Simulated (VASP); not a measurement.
# Ca2B (CdCl2 type) (R-3m) in VASP: relaxation of shape and atoms at fixed volume with PBE

Aim: the relaxation of shape and atoms at fixed volume of Ca2B (CdCl2 type) with PBE.

Everything below comes from runs of VASP 6.6.1. Logs are shortened: lines on timing, memory, paths and dates and some standing lists are left out, and cuts for length are marked.

## 1. The cell of the first run

It takes space group R-3m (No. 166, trigonal). The conventional cell has a = 3.496 Å, b = 3.496 Å, c = 17.511 Å, α = 90.00°, β = 90.00°, γ = 120.00°. B (site symmetry -3m) has 6 Ca at 2.40 Å within 3.2 Å. Ca (site symmetry 3m) has 3 B at 2.40 Å and 3 Ca at 3.30 Å within 3.3 Å.

## 2. Relaxation of shape and atoms at fixed volume, PBE

The input, INCAR:

```
PREC = Accurate
ENCUT = 600
EDIFF = 1E-6
ISMEAR = -1
SIGMA = 0.05
LREAL = False
LASPH = True
NELM = 60
ALGO = Normal
ISIF = 4
LWAVE = False
LCHARG = False
GGA = PE
IBRION = 2
NSW = 50
EDIFFG = -0.005
```

The input, KPOINTS:

```
regular mesh
0
Gamma
  11 11 11
```

The input, POSCAR:

```
Ca2B
1.0
    1.7478269308     -1.0091083490      5.8370106173
    0.0000000000      2.0182166980      5.8370106173
   -1.7478269308     -1.0091083490      5.8370106173
B Ca
1 2
Direct
    0.0000000000      0.0000000000      0.0000000000
    0.2589534148      0.2589534148      0.2589534148
    0.7410465852      0.7410465852      0.7410465852
```

Potentials or basis: VASP PAW PBE potentials, release 64 (B, Ca_sv).

Started as:

```
$ cat potpaw_PBE.64/B/POTCAR potpaw_PBE.64/Ca_sv/POTCAR > POTCAR
$ mpirun -np 1 vasp_std > vasp.out
```

OUTCAR:

```text
PREC = Accurate
   ENCUT = 600
   EDIFF = 1E-6
   ISMEAR = -1
   LREAL = False
   LASPH = True
   NELM = 60
   ISIF = 4
   GGA = PE
   IBRION = 2
   NSW = 50
   EDIFFG = -0.005

 ion  position               nearest neighbor table
   1  0.000  0.000  0.000-   3 2.40   3 2.40   2 2.40   2 2.40   2 2.40   3 2.40
   2  0.259  0.259  0.259-   1 2.40   1 2.40   1 2.40
   3  0.741  0.741  0.741-   1 2.40   1 2.40   1 2.40

  LATTYP: Found a trigonal (rhomboedric) cell.
 ALAT       =     6.1760741241
 COS(alpha) =     0.8398223751

  Lattice vectors:

 A1 = (   1.7478269308,  -1.0091083490,   5.8370106173)
 A2 = (   0.0000000000,   2.0182166980,   5.8370106173)
 A3 = (  -1.7478269308,  -1.0091083490,   5.8370106173)

Analysis of symmetry for initial positions (statically):
=====================================================================
 Subroutine PRICEL returns:
 Original cell was already a primitive cell.

 Routine SETGRP: Setting up the symmetry group for a
 trigonal (rhombohedral) supercell.

 Subroutine GETGRP returns: Found 12 space group operations
 (whereof 12 operations were pure point group operations)
 out of a pool of 12 trial point group operations.

The static configuration has the point symmetry D_3d.

Analysis of symmetry for dynamics (positions and initial velocities):
=====================================================================
 Subroutine PRICEL returns:
 Original cell was already a primitive cell.

 Routine SETGRP: Setting up the symmetry group for a
 trigonal (rhombohedral) supercell.

 Subroutine GETGRP returns: Found 12 space group operations
 (whereof 12 operations were pure point group operations)
 out of a pool of 12 trial point group operations.

The dynamic configuration has the point symmetry D_3d.

 Subroutine INISYM returns: Found 12 space group operations
 (whereof 12 operations are pure point group operations),
 and found     1 'primitive' translations

----------------------------------------------------------------------------------------

                                     Primitive cell

  volume of cell :      61.7701

  direct lattice vectors                    reciprocal lattice vectors
     1.747826931 -1.009108349  5.837010617     0.286069514 -0.165162311  0.057106857
     0.000000000  2.018216698  5.837010617     0.000000000  0.330324621  0.057106857
    -1.747826931 -1.009108349  5.837010617    -0.286069514 -0.165162311  0.057106857

  length of vectors
     6.176074124  6.176074124  6.176074124     0.335224624  0.335224624  0.335224624

  position of ions in fractional coordinates (direct lattice)
     0.000000000  0.000000000  0.000000000
     0.258953415  0.258953415  0.258953415
     0.741046585  0.741046585  0.741046585

  ion indices of the primitive-cell ions
   primitive index   ion index
                 1           1
                 2           2
                 3           3

----------------------------------------------------------------------------------------

 KPOINTS: regular mesh

Automatic generation of k-mesh.
 Grid dimensions read from file:
 generate k-points for:   11   11   11

 Generating k-lattice:

  Cartesian coordinates                     Fractional coordinates (reciprocal lattice)
     0.026006319 -0.015014756  0.005191532     0.090909091 -0.000000000  0.000000000
     0.000000000  0.030029511  0.005191532    -0.000000000  0.090909091 -0.000000000
    -0.026006319 -0.015014756  0.005191532     0.000000000 -0.000000000  0.090909091

  Length of vectors
     0.030474966  0.030474966  0.030474966

  Shift w.r.t. Gamma in fractional coordinates (k-lattice)
     0.000000000  0.000000000  0.000000000

 Subroutine IBZKPT returns following result:
 ===========================================

 Found    146 irreducible k-points:

 Following reciprocal coordinates:
            Coordinates               Weight
  0.000000  0.000000  0.000000      1.000000
  0.090909 -0.000000  0.000000      6.000000
  0.181818  0.000000  0.000000      6.000000
  0.272727 -0.000000  0.000000      6.000000
  0.363636 -0.000000  0.000000      6.000000
  0.454545  0.000000  0.000000      6.000000
[... 16 lines left out ...]
 -0.272727  0.181818  0.000000     12.000000
 -0.181818  0.181818 -0.000000      6.000000
 [... further k-points ...]
   k-points           NKPTS =    146   k-points in BZ     NKDIM =    146   number of bands    NBANDS=     15
   number of dos      NEDOS =    301   number of ions     NIONS =      3
   total plane-waves  NPLWV = 125000
   dimension x,y,z NGX =    50 NGY =   50 NGZ =   50
   dimension x,y,z NGXF=   100 NGYF=  100 NGZF=  100
   ions per type =               1   2
   NGX,Y,Z   is equivalent  to a cutoff of  13.46, 13.46, 13.46 a.u.
   NGXF,Y,Z  is equivalent  to a cutoff of  26.92, 26.92, 26.92 a.u.
 SYSTEM =  unknown system
   PREC   = accura    normal or accurate (medium, high low for compatibility)
   ISTART =      0    job   : 0-new  1-cont  2-samecut
   ICHARG =      2    charge: 1-file 2-atom 10-const
   ISPIN  =      1    spin polarized calculation?
   LNONCOLLINEAR =      F non collinear calculations
   LSORBIT =      F    spin-orbit coupling
   LASPH  =      T    aspherical Exc in radial PAW
   ENCUT  =  600.0 eV  44.10 Ry    6.64 a.u.  12.34 12.34 12.34*2*pi/ulx,y,z
   NELM   =     60;   NELMIN=  2; NELMDL= -5     # of ELM steps
   EDIFF  = 0.1E-05   stopping-criterion for ELM
   LREAL  =      F    real-space projection
   EDIFFG = -.5E-02   stopping-criterion for IOM
   NSW    =     50    number of steps for IOM
   IBRION =      2    ionic relax: 0-MD 1-quasi-New 2-CG
   NFREE  =      1    steps in history (QN), initial steepest desc. (CG)
   ISIF   =      4    stress and relaxation
   ISYM   =      2    0-nonsym 1-usesym 2-fastsym
   POTIM  = 0.5000    time-step for ionic-motion
   TEBEG  =    0.0;   TEEND  =   0.0 temperature during run
   PSTRESS=    0.0 pullay stress
   NELECT =      23.0000    total number of electrons
   NUPDOWN=      -1.0000    fix difference up-down
   EMIN   =  10.00;   EMAX   =-10.00  energy-range for DOS
   EFERMI =   0.00;   METHOD = LEGACY
   ISMEAR =    -1;   SIGMA  =   0.05  broadening in eV -4-tet -1-fermi 0-gaus
   EFERMI_NEDOS =   21; number of points for ismear=-14 and -15
   IALGO  =     38    algorithm
   IMIX   =      4    mixing-type and parameters
     AMIX     =   0.40;   BMIX     =  1.00
     AMIX_MAG =   1.60;   BMIX_MAG =  1.00
  volume/ion in A,a.u.               =      20.59       138.95
  Fermi-wavevector in a.u.,A,eV,Ry     =   1.177764  2.225650 18.873010  1.387127
  Thomas-Fermi vector in A             =   2.314104
   LORBIT       =      0    0 simple, 1 ext, 2 COOP (PROOUT), +10 PAW based schemes
   GGA     = PE    functional components
   LHFCALC =     F    Hartree Fock is set to
   AEXX    =    0.0000 exact exchange contribution
   IVDW    =     0    specifies the selected vdW correction
   LEPSILON=     F    determine dielectric tensor
   LRPA    =     F    only Hartree local field effects (RPA)
 conjugate gradient relaxation of ions
 non-spin polarized calculation
  energy-cutoff  :      600.00
  volume of cell :       61.77
 maximum number of plane-waves:      2076
 NGX is ok and might be reduce to    50

--------------------------------------- Ionic step        1  -------------------------------------------

 number of electron      23.0000000 magnetization

 Free energy of the ion-electron system (eV)
  ---------------------------------------------------
  ext. energy  EPLUGINS =         0.00000000
  ---------------------------------------------------
  free energy    TOTEN  =        -7.73601031 eV

  energy without entropy =       -7.70797164  energy(sigma->0) =       -7.72199097

------------------------ aborting loop because EDIFF is reached ----------------------------------------

  FORCE on cell =-STRESS in cart. coord.  units (eV):
  Direction    XX          YY          ZZ          XY          YZ          ZX
  --------------------------------------------------------------------------------------
  -------------------------------------------------------------------------------------
  Total        8.9709152      8.9709152      8.7459971     -0.0000000      0.0000000      0.0000000
  in kB      232.6855291    232.6855291    226.8516559     -0.0000000      0.0000000      0.0000000
  external PRESSURE =     230.7409047 kB  Pullay stress =       0.0000000 kB
[... 92 lines left out ...]
  FREE ENERGIE OF THE ION-ELECTRON SYSTEM (eV)
  ---------------------------------------------------
  free  energy   TOTEN  =        -8.2934414461 eV

  energy  without entropy=       -8.2716926715  energy(sigma->0) =       -8.28256706

[... ionic steps 4 to 11 ...]

--------------------------------------- Ionic step       12  -------------------------------------------

 number of electron      22.9999999 magnetization

------------------------ aborting loop because EDIFF is reached ----------------------------------------

  FORCE on cell =-STRESS in cart. coord.  units (eV):
  Direction    XX          YY          ZZ          XY          YZ          ZX
  --------------------------------------------------------------------------------------
  -------------------------------------------------------------------------------------
  Total        5.2711630      5.2711630      5.2636920     -0.0000000      0.0000000      0.0000000
  in kB      136.7222108    136.7222108    136.5284276     -0.0000000      0.0000000      0.0000000
  external PRESSURE =     136.6576164 kB  Pullay stress =       0.0000000 kB
[... 59 lines left out ...]
  energy  without entropy=       -8.3299422353  energy(sigma->0) =       -8.33774011

--------------------------------------- Ionic step       14  -------------------------------------------

 number of electron      22.9999999 magnetization

 Free energy of the ion-electron system (eV)
  ---------------------------------------------------
  ext. energy  EPLUGINS =         0.00000000
  ---------------------------------------------------
  free energy    TOTEN  =        -8.34555102 eV

  energy without entropy =       -8.32997120  energy(sigma->0) =       -8.33776111

 E-fermi :   3.6608     XC(G=0):  -9.5310

 val. band max:        3.6585000449   @ k =  -0.4545   0.3636   0.2727
 cond. band min:       3.6736854391   @ k =  -0.3636  -0.3636   0.2727
 fundamental gap:      0.0151853942
 Fermi energy:         3.6607903674

 k-point     1 :       0.0000    0.0000    0.0000
  band No.  band energies     occupation
      1     -36.5100      2.00000
      2     -36.4705      2.00000
      3     -17.7981      2.00000
      4     -17.4210      2.00000
      5     -17.3615      2.00000
      6     -17.3615      2.00000
      7     -17.3336      2.00000
      8     -17.3336      2.00000
      9      -3.3624      2.00000
     10       1.3666      2.00000
     11       1.8754      2.00000
     12       5.2479      0.00000
     13       5.2479      0.00000
     14       6.3265      0.00000
     15       7.4181      0.00000
[... 397 lines left out ...]
 k-point    24 :      -0.1818    0.1818   -0.0000
  band No.  band energies     occupation
      1     -36.4562      2.00000
      2     -36.4322      2.00000
      3     -17.6818      2.00000
      4     -17.6733      2.00000
      5     -17.6568      2.00000
      6     -17.4769      2.00000
      7     -17.4616      2.00000
      8     -17.4081      2.00000
      9      -2.0919      2.00000
     10       2.2445      2.00000
     11       2.7433      2.00000
     12       3.4697      1.95719
     13       4.3489      0.00000
     14       6.0761      0.00000
     15       6.1016      0.00000

 [... further k-points ...]

------------------------ aborting loop because EDIFF is reached ----------------------------------------

  FORCE on cell =-STRESS in cart. coord.  units (eV):
  Direction    XX          YY          ZZ          XY          YZ          ZX
  --------------------------------------------------------------------------------------
  -------------------------------------------------------------------------------------
  Total        5.2734662      5.2734662      5.2754960     -0.0000000      0.0000000      0.0000000
  in kB      136.7819484    136.7819484    136.8345979     -0.0000000      0.0000000      0.0000000
  external PRESSURE =     136.7994982 kB  Pullay stress =       0.0000000 kB
[... 18 lines left out ...]
  FREE ENERGIE OF THE ION-ELECTRON SYSTEM (eV)
  ---------------------------------------------------
  free  energy   TOTEN  =        -8.3455510212 eV

  energy  without entropy=       -8.3299712008  energy(sigma->0) =       -8.33776111

 reached required accuracy - stopping structural energy minimisation
```

Run time: 32 min. Hardware: 1 thread of Intel Xeon 6975P-C (Granite Rapids), shared host; peak memory 0.49 GiB.

What came out:

* Free energy: -8.3456 eV
* Energy gained by relaxing: 203.2 meV/atom
* Ionic steps: 14
* Pressure after relaxing: 13.7 GPa
* Band gap on the k mesh: zero (an odd number of electrons rules out a gap without spin polarisation)

Forces on the atoms (eV/Å):
```
B    0.000  0.000  0.000
Ca   0.000  0.000  0.002
Ca   0.000  0.000 -0.002
```

The path:
```tsv
step	energy change (eV)	largest force (eV/Å)	pressure (GPa)	volume (Å³)
1	0.0000	2.4773	23.07	61.77
2	-0.4322	1.1623	18.01	61.77
3	-0.5574	0.0200	14.44	61.77
4	-0.5575	0.0283	14.58	61.77
5	-0.5731	0.0196	14.34	61.77
6	-0.6025	0.1870	13.49	61.77
7	-0.6037	0.2371	13.18	61.77
8	-0.6038	0.2244	13.26	61.77
9	-0.6093	0.0324	13.56	61.77
10	-0.6093	0.0273	13.56	61.77
11	-0.6095	0.0096	13.64	61.77
12	-0.6095	0.0051	13.67	61.77
13	-0.6095	0.0031	13.70	61.77
14	-0.6095	0.0022	13.68	61.77
```

Final structure:
```yaml
crystal:
  lattice:
    - [1.68903, -0.97516, 6.25051]
    - [0.00000, 1.95032, 6.25051]
    - [-1.68903, -0.97516, 6.25051]
  atoms:
    - { symbol: B, position: [0.00000, 0.00000, 0.00000] }
    - { symbol: Ca, position: [0.24617, 0.24617, 0.24617] }
    - { symbol: Ca, position: [0.75383, 0.75383, 0.75383] }
```
